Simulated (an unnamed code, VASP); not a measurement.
# KH3: VASP beside the unnamed code

```
CELL_PARAMETERS angstrom
3.81163 0.00000 0.00000
0.00000 3.81163 0.00000
0.00000 0.00000 3.81163
ATOMIC_POSITIONS crystal
K 0.00000 0.00000 0.00000
H 0.00000 0.50000 0.50000
H 0.50000 0.00000 0.50000
H 0.50000 0.50000 0.00000
```

Alike in both runs: functional PBE; k mesh 12 × 12 × 12; occupations gaussian, width 0.1 eV; no spin polarisation.

The unnamed code relaxed the structure, and its values are those at the end. VASP's run is a single point on that final structure, the one shown.

|  | VASP | unnamed code |
| --- | --- | --- |
| version | VASP 6.6.1 | unnamed code |
| potentials or method | VASP PAW PBE potentials, release 64 (K_sv, H) | scalar-relativistic, plane waves, PAW |
| plane-wave cutoff (eV) | 520 | 420 |
| valence electrons in the cell | 12 | 12 |

```tsv
	VASP	unnamed code	unnamed code less VASP
gap on the k mesh at the Fermi level (eV)	none	none	-
pressure (GPa)	0.0	0.0	+0.04
```

A gap of «none» marks a metal or a gap that the smearing closes.

How long it took:

- unnamed code: 12 s of wall time on 1 thread of an Arm Neoverse V1, started by `dft run input.yaml --threads 1 --pin off --max-ram 2560MiB --backend cpu --events-out ev --progress --plain --runs-dir out`.

Each time is that of a single run on a host shared with other jobs, which can slow it. The unnamed code's time covers its whole relaxation, of 4 steps. The unnamed code was a development build.
